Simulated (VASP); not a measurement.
# Ni2Pt3 (P-6m2) in VASP: single point with PBE

Aim: the single point of Ni2Pt3 with PBE.

All numbers are computed with VASP 6.6.1; they aren't measurements. Logs are shortened: lines on timing, memory, paths and dates and some standing lists are left out, and cuts for length are marked.

### Step 1. The cell of the first run

The structure is hexagonal, space group P-6m2 (No. 187). The conventional cell has a = 2.735 Å, b = 2.735 Å, c = 21.763 Å, α = 90.00°, β = 90.00°, γ = 120.00°. Within 3.5 Å of Ni (site symmetry -6m2) lie 6 Pt at 2.63 Å and 6 Ni at 2.74 Å. Ni (site symmetry 3m) has 6 Pt at 2.63 to 2.64 Å and 6 Ni at 2.74 Å within 3.5 Å. Within 3.5 Å of Ni (site symmetry -6m2) lie 6 Pt at 2.64 Å and 6 Ni at 2.74 Å. Within 3.5 Å of Pt (site symmetry 3m) lie 3 Ni at 2.63 Å and 9 Pt at 2.74 to 2.92 Å. Within 3.5 Å of Pt (site symmetry 3m) lie 6 Ni at 2.64 Å and 6 Pt at 2.74 Å. Within 3.5 Å of Pt (site symmetry 3m) lie 3 Ni at 2.63 Å and 9 Pt at 2.74 to 2.92 Å.

### Step 2. Single point, PBE, collinear spin, ferromagnetic start

Contents of INCAR:

```
SYSTEM = Ni2Pt3
PREC = Accurate
ENCUT = 520
EDIFF = 1E-7
ISMEAR = 0
SIGMA = 0.1
LREAL = .FALSE.
LASPH = .TRUE.
NELM = 150
ALGO = Fast
ISIF = 2
LWAVE = .FALSE.
LCHARG = .FALSE.
ISPIN = 2
MAGMOM = 0.98 0.98 0.93 0.98 0.25 0.27 0.27 0.25 0.24 0.24
LORBIT = 11
LMAXMIX = 4
GGA = PE
NBANDS = 65
KPAR = 4
```

Contents of KPOINTS:

```
Automatic mesh
0
G
  18 18 2
  0 0 0
```

Contents of POSCAR:

```
Ni2Pt3
1.0
    2.7354161890      0.0000000000      0.0000000000
   -1.3677080945      2.3689399096      0.0000000000
    0.0000000000      0.0000000000     21.7632263000
Ni Pt
4 6
Direct
    0.0000000000      0.0000000000      0.0000000000
    0.3333333333      0.6666666667      0.3059350000
    0.3333333333      0.6666666667      0.5000000000
    0.3333333333      0.6666666667      0.6940650000
    0.0000000000      0.0000000000      0.2093770000
    0.0000000000      0.0000000000      0.4030150000
    0.0000000000      0.0000000000      0.5969850000
    0.0000000000      0.0000000000      0.7906230000
    0.3333333333      0.6666666667      0.0967560000
    0.3333333333      0.6666666667      0.9032440000
```

Potentials or basis: VASP PAW PBE potentials, release 64 (Ni, Pt).

The run is started by

```
cat potpaw_PBE.64/Ni/POTCAR potpaw_PBE.64/Pt/POTCAR > POTCAR
mpirun -np 4 vasp_std > vasp.out
```

OUTCAR:

```text
SYSTEM = Ni2Pt3
   PREC = Accurate
   ENCUT = 520
   EDIFF = 1E-7
   ISMEAR = 0
   LREAL = .FALSE.
   LASPH = .TRUE.
   NELM = 150
   ISIF = 2
   ISPIN = 2
   LORBIT = 11
   GGA = PE

 ion  position               nearest neighbor table
   1  0.000  0.000  0.000-   9 2.63  10 2.63   9 2.63  10 2.63   9 2.63  10 2.63
   2  0.333  0.667  0.306-   5 2.63   5 2.63   5 2.63   6 2.64   6 2.64   6 2.64
   3  0.333  0.667  0.500-   6 2.64   7 2.64   6 2.64   7 2.64   6 2.64   7 2.64
   4  0.333  0.667  0.694-   8 2.63   8 2.63   8 2.63   7 2.64   7 2.64   7 2.64
   5  0.000  0.000  0.209-   2 2.63   2 2.63   2 2.63   9 2.92   9 2.92   9 2.92
   6  0.000  0.000  0.403-   3 2.64   3 2.64   3 2.64   2 2.64   2 2.64   2 2.64
   7  0.000  0.000  0.597-   3 2.64   3 2.64   3 2.64   4 2.64   4 2.64   4 2.64
   8  0.000  0.000  0.791-   4 2.63   4 2.63   4 2.63  10 2.92  10 2.92  10 2.92
   9  0.333  0.667  0.097-   1 2.63   1 2.63   1 2.63   5 2.92   5 2.92   5 2.92
  10  0.333  0.667  0.903-   1 2.63   1 2.63   1 2.63   8 2.92   8 2.92   8 2.92

  LATTYP: Found a hexagonal cell.
 ALAT       =     2.7354161890
 C/A-ratio  =     7.9560932583

  Lattice vectors:

 A1 = (   2.7354161890,   0.0000000000,   0.0000000000)
 A2 = (  -1.3677080945,   2.3689399096,   0.0000000000)
 A3 = (   0.0000000000,   0.0000000000,  21.7632263000)

Analysis of symmetry for initial positions (statically):
=====================================================================
 Subroutine PRICEL returns:
 Original cell was already a primitive cell.

 Routine SETGRP: Setting up the symmetry group for a
 hexagonal supercell.

 Subroutine GETGRP returns: Found 12 space group operations
 (whereof 12 operations were pure point group operations)
 out of a pool of 24 trial point group operations.

The static configuration has the point symmetry D_3h.

Analysis of symmetry for dynamics (positions and initial velocities):
=====================================================================
 Subroutine PRICEL returns:
 Original cell was already a primitive cell.

 Routine SETGRP: Setting up the symmetry group for a
 hexagonal supercell.

 Subroutine GETGRP returns: Found 12 space group operations
 (whereof 12 operations were pure point group operations)
 out of a pool of 24 trial point group operations.

The dynamic configuration has the point symmetry D_3h.

Analysis of structural, dynamic, and magnetic symmetry:
=====================================================================
 Subroutine PRICEL returns:
 Original cell was already a primitive cell.

 Routine SETGRP: Setting up the symmetry group for a
 hexagonal supercell.

 Subroutine GETGRP returns: Found 12 space group operations
 (whereof 12 operations were pure point group operations)
 out of a pool of 24 trial point group operations.

The overall configuration has the point symmetry D_3h.

 Subroutine INISYM returns: Found 12 space group operations
 (whereof 12 operations are pure point group operations),
 and found     1 'primitive' translations

----------------------------------------------------------------------------------------

                                     Primitive cell

  volume of cell :     141.0265

  direct lattice vectors                    reciprocal lattice vectors
     2.735416189  0.000000000  0.000000000     0.365575083  0.211064873  0.000000000
    -1.367708094  2.368939910  0.000000000     0.000000000  0.422129745  0.000000000
     0.000000000  0.000000000 21.763226300     0.000000000  0.000000000  0.045949070

  length of vectors
     2.735416189  2.735416189 21.763226300     0.422129745  0.422129745  0.045949070

  position of ions in fractional coordinates (direct lattice)
     0.000000000  0.000000000  0.000000000
     0.333333333  0.666666667  0.305935000
     0.333333333  0.666666667  0.500000000
     0.333333333  0.666666667  0.694065000
     0.000000000  0.000000000  0.209377000
     0.000000000  0.000000000  0.403015000
     0.000000000  0.000000000  0.596985000
     0.000000000  0.000000000  0.790623000
     0.333333333  0.666666667  0.096756000
     0.333333333  0.666666667  0.903244000

  ion indices of the primitive-cell ions
[... 75 lines left out ...]
   ISTART =      0    job   : 0-new  1-cont  2-samecut
   ICHARG =      2    charge: 1-file 2-atom 10-const
   ISPIN  =      2    spin polarized calculation?
   LNONCOLLINEAR =      F non collinear calculations
   LSORBIT =      F    spin-orbit coupling
   LASPH  =      T    aspherical Exc in radial PAW
   ENCUT  =  520.0 eV  38.22 Ry    6.18 a.u.   5.09  5.09 40.47*2*pi/ulx,y,z
   NELM   =    150;   NELMIN=  2; NELMDL= -5     # of ELM steps
   EDIFF  = 0.1E-06   stopping-criterion for ELM
   LREAL  =      F    real-space projection
   EDIFFG = 0.1E-05   stopping-criterion for IOM
   NSW    =      0    number of steps for IOM
   IBRION =     -1    ionic relax: 0-MD 1-quasi-New 2-CG
   NFREE  =      0    steps in history (QN), initial steepest desc. (CG)
   ISIF   =      2    stress and relaxation
   ISYM   =      2    0-nonsym 1-usesym 2-fastsym
   POTIM  = 0.5000    time-step for ionic-motion
   TEBEG  =    0.0;   TEEND  =   0.0 temperature during run
   PSTRESS=    0.0 pullay stress
   NELECT =     100.0000    total number of electrons
   NUPDOWN=      -1.0000    fix difference up-down
   EMIN   =  10.00;   EMAX   =-10.00  energy-range for DOS
   EFERMI =   0.00;   METHOD = LEGACY
   ISMEAR =     0;   SIGMA  =   0.10  broadening in eV -4-tet -1-fermi 0-gaus
   EFERMI_NEDOS =   21; number of points for ismear=-14 and -15
   IALGO  =     68    algorithm
   IMIX   =      4    mixing-type and parameters
     AMIX     =   0.40;   BMIX     =  1.00
     AMIX_MAG =   1.60;   BMIX_MAG =  1.00
  volume/ion in A,a.u.               =      14.10        95.17
  Fermi-wavevector in a.u.,A,eV,Ry     =   1.459849  2.758714 28.996178  2.131159
  Thomas-Fermi vector in A             =   2.576368
   LORBIT       =     11    0 simple, 1 ext, 2 COOP (PROOUT), +10 PAW based schemes
   GGA     = PE    functional components
   LHFCALC =     F    Hartree Fock is set to
   AEXX    =    0.0000 exact exchange contribution
   IVDW    =     0    specifies the selected vdW correction
   LEPSILON=     F    determine dielectric tensor
   LRPA    =     F    only Hartree local field effects (RPA)
 spin polarized calculation
 RMM-DIIS sequential band-by-band and
 Gauss-broadening in eV      SIGMA  =   0.10
  energy-cutoff  :      520.00
  volume of cell :      141.03
 maximum number of plane-waves:      3831
   NGX = 11   NGY = 11   NGZ = 81

 number of electron     100.0000000 magnetization       5.3900000

 number of electron      99.9999996 magnetization       3.5513874

 Free energy of the ion-electron system (eV)
  ---------------------------------------------------
  ext. energy  EPLUGINS =         0.00000000
  ---------------------------------------------------
  free energy    TOTEN  =       -58.51115695 eV

  energy without entropy =      -58.39749424  energy(sigma->0) =      -58.45432559

 E-fermi :   9.8961     XC(G=0): -13.0895

 val. band max:        9.8959770037   @ k =   0.3333   0.2778   0.0000
 cond. band min:       9.8973064583   @ k =   0.5000   0.0000   0.0000
 fundamental gap:      0.0013294546
 Fermi energy:         9.8961398819

 spin component 1

 k-point     1 :       0.0000    0.0000    0.0000
  band No.  band energies     occupation
      1       0.3103      1.00000
      2       0.5925      1.00000
      3       0.6597      1.00000
      4       1.2417      1.00000
      5       1.8010      1.00000
      6       2.1784      1.00000
[... 1549 lines left out ...]
     61      16.3642      0.00000
     62      16.3900      0.00000

 [... further k-points ...]

 spin component 2

 k-point     1 :       0.0000    0.0000    0.0000
  band No.  band energies     occupation
      1       0.3269      1.00000
      2       0.6110      1.00000
      3       0.6775      1.00000
      4       1.2736      1.00000
      5       1.8243      1.00000
      6       2.2045      1.00000
[... 1549 lines left out ...]
     61      16.4868      0.00000
     62      16.5492      0.00000

 [... further k-points ...]

 [bands above 62 left out]

------------------------ aborting loop because EDIFF is reached ----------------------------------------

  FORCE on cell =-STRESS in cart. coord.  units (eV):
  Direction    XX          YY          ZZ          XY          YZ          ZX
  --------------------------------------------------------------------------------------
  -------------------------------------------------------------------------------------
  Total       -0.7929172     -0.7929172     -0.2826531     -0.0000000      0.0000000      0.0000000
  in kB       -9.0081933     -9.0081933     -3.2111722     -0.0000000      0.0000000      0.0000000
  external PRESSURE =      -7.0758530 kB  Pullay stress =       0.0000000 kB

 VOLUME and BASIS-vectors are now :
 -----------------------------------------------------------------------------
  energy-cutoff  :      520.00
  volume of cell :      141.03
      direct lattice vectors                 reciprocal lattice vectors
     2.735416189  0.000000000  0.000000000     0.365575083  0.211064873  0.000000000
    -1.367708094  2.368939910  0.000000000     0.000000000  0.422129745  0.000000000
     0.000000000  0.000000000 21.763226300     0.000000000  0.000000000  0.045949070

 POSITION                                       TOTAL-FORCE (eV/Angst)
 -----------------------------------------------------------------------------------
      0.00000      0.00000      0.00000        -0.000000      0.000000      0.000000
     -0.00000      1.57929      6.65813        -0.000000     -0.000000      0.015296
     -0.00000      1.57929     10.88161         0.000000      0.000000      0.000000
     -0.00000      1.57929     15.10509        -0.000000     -0.000000     -0.015296
      0.00000      0.00000      4.55672         0.000000      0.000000     -0.037956
      0.00000      0.00000      8.77091        -0.000000      0.000000      0.004493
      0.00000      0.00000     12.99232        -0.000000      0.000000     -0.004493
      0.00000      0.00000     17.20651         0.000000      0.000000      0.037956
     -0.00000      1.57929      2.10572        -0.000000      0.000000      0.031533
     -0.00000      1.57929     19.65750        -0.000000      0.000000     -0.031533
 -----------------------------------------------------------------------------------
    total drift:                               -0.000005      0.000003     -0.000000

  FREE ENERGIE OF THE ION-ELECTRON SYSTEM (eV)
  ---------------------------------------------------
  free  energy   TOTEN  =       -58.5111569465 eV

  energy  without entropy=      -58.3974942354  energy(sigma->0) =      -58.45432559

 total charge

# of ion       s       p       d       tot
------------------------------------------
    1        0.410   0.403   8.318   9.130
    2        0.417   0.408   8.294   9.119
    3        0.417   0.405   8.303   9.124
    4        0.417   0.408   8.294   9.119
    5        0.661   0.595   8.031   9.287
    6        0.687   0.636   8.028   9.351
    7        0.687   0.636   8.028   9.351
    8        0.661   0.595   8.031   9.287
    9        0.659   0.593   8.027   9.279
   10        0.659   0.593   8.027   9.279
--------------------------------------------------
tot          5.674   5.273  81.379  92.326

 magnetization (x)

# of ion       s       p       d       tot
------------------------------------------
    1       -0.000  -0.000  -0.068  -0.068
    2       -0.001  -0.010   0.864   0.853
    3       -0.003  -0.012   0.846   0.831
    4       -0.001  -0.010   0.864   0.853
    5       -0.000  -0.008   0.223   0.214
    6        0.000  -0.018   0.321   0.303
    7        0.000  -0.018   0.321   0.303
    8       -0.000  -0.008   0.223   0.214
    9       -0.001  -0.003   0.050   0.046
   10       -0.001  -0.003   0.050   0.046
--------------------------------------------------
tot         -0.006  -0.090   3.692   3.596
```

Wall time 13 min (4 MPI ranks of Intel Xeon Platinum 8559C (Emerald Rapids), shared host); peak memory 0.95 GiB.

Results:

```
Free energy                                           : -58.5112 eV
Pressure                                              : -0.7 GPa
Largest force                                         : 0.038 eV/Å
Net moment                                            : 3.55 μB per cell
Site moments                                          : Ni -0.07, +0.85, +0.83 (each value once); Pt +0.21, +0.30, +0.05 (each value once) μB
Valence electrons inside the program's atomic spheres : Ni 9.13, 9.12 (each value once); Pt 9.29, 9.35, 9.28 (each value once)
```

Forces in eV/Å, atoms in the order of the input:
```
Ni   0.000  0.000  0.000
Ni   0.000  0.000  0.015
Ni   0.000  0.000  0.000
Ni   0.000  0.000 -0.015
Pt   0.000  0.000 -0.038
Pt   0.000  0.000  0.004
Pt   0.000  0.000 -0.004
Pt   0.000  0.000  0.038
Pt   0.000  0.000  0.032
Pt   0.000  0.000 -0.032
```

Stress tensor (GPa, compression positive):
```
-0.90  0.00  0.00
 0.00 -0.90  0.00
 0.00  0.00 -0.32
```

Caveat: spin-orbit coupling is left out, which moves the levels of the heavy elements.
